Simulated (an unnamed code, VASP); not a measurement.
## GeW4: VASP beside the unnamed code

```
Ge W
1.0
     4.79633    0.00000    0.00000
     0.00000    4.79633    0.00000
     0.00000    0.00000    4.79633
Ge W
1 4
Direct
  0.00000 0.00000 0.00000
  0.50000 0.50000 0.50000
  0.00000 0.50000 0.50000
  0.50000 0.00000 0.50000
  0.50000 0.50000 0.00000
```

Change from the starting cell: species swapped into the Mn4N type (Pm-3m, No. 221).

Alike in both runs: task relaxation of cell and atoms; functional PBE; k mesh 8 × 8 × 8; occupations gaussian, width 0.1 eV; no spin polarisation.

```csv
,VASP,unnamed code
version,VASP 6.6.1,unnamed code
potentials or method,"VASP PAW PBE potentials, release 64 (Ge_d, W_sv)","scalar-relativistic, plane waves, PAW"
plane-wave cutoff (eV),500,420
valence electrons in the cell,70,70
```

```tsv
	VASP	unnamed code	unnamed code less VASP
gap on the k mesh at the Fermi level, each at its own relaxed structure (eV)	none	none	-
relaxed volume (Å³/atom)	22.16	22.03	-0.128
relaxed length of the cell vector where the two differ most in proportion (Å)	4.803	4.794	-0.0092
```

A gap of «none» marks a metal or a gap that the smearing closes.

Spin-orbit coupling is off throughout.

Time and hardware:

- unnamed code: 47 s of wall time on 1 thread of an Arm Neoverse V1, started by `dft run input.yaml --threads 1 --pin off --max-ram 2560MiB --backend cpu --events-out ev --progress --plain --runs-dir out`.

Each run was timed once on a shared host, so it is rough. The unnamed code's time covers its whole relaxation, of 4 steps. The unnamed code was a development build.
